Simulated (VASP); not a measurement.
BN, 2 atoms in the cell. It takes space group R-3m (No. 166, trigonal). The conventional cell has a = 2.358 Å, b = 2.358 Å, c = 11.266 Å, α = 90.00°, β = 90.00°, γ = 120.00°. Within 3.1 Å of B (site symmetry -3m) lie 6 N at 2.32 Å and 6 B at 2.36 Å. N (site symmetry -3m) has 6 B at 2.32 Å and 6 N at 2.36 Å within 3.1 Å. 

- Program: VASP 6.6.1
- Task: relaxation of cell and atoms
- Functional: r2SCAN
- Potentials or basis: VASP PAW PBE potentials, release 64 (B, N)
- Cutoff: 600 eV
- k mesh: 12 × 12 × 12
- Occupations: gaussian, width 0.1 eV
- Spin: no spin polarisation
- Dipole correction: no
- Further INCAR settings: ALGO = Normal; EDIFF = 1e-06; IBRION = 2; EDIFFG = -0.04; NSW = 90; ISIF = 3

Potentials or basis: VASP PAW PBE potentials, release 64 (B, N).

Command:

```console
$ cat potpaw_PBE.64/B/POTCAR potpaw_PBE.64/N/POTCAR > POTCAR
$ cp INCAR.step1 INCAR
$ mpirun -np 1 vasp_std > vasp.out
$ cp INCAR.step2 INCAR
$ mpirun -np 1 vasp_std > vasp.out
```

Hardware: 1 thread of Intel(R) Xeon(R) 6975P-C (Granite Rapids), on a shared host.

How long does it take, and how much memory?

It took 24 min on 1 thread of Intel(R) Xeon(R) 6975P-C (Granite Rapids), on a shared host, peak memory 0.21 GiB. Counts: k points 189, ion steps 29.
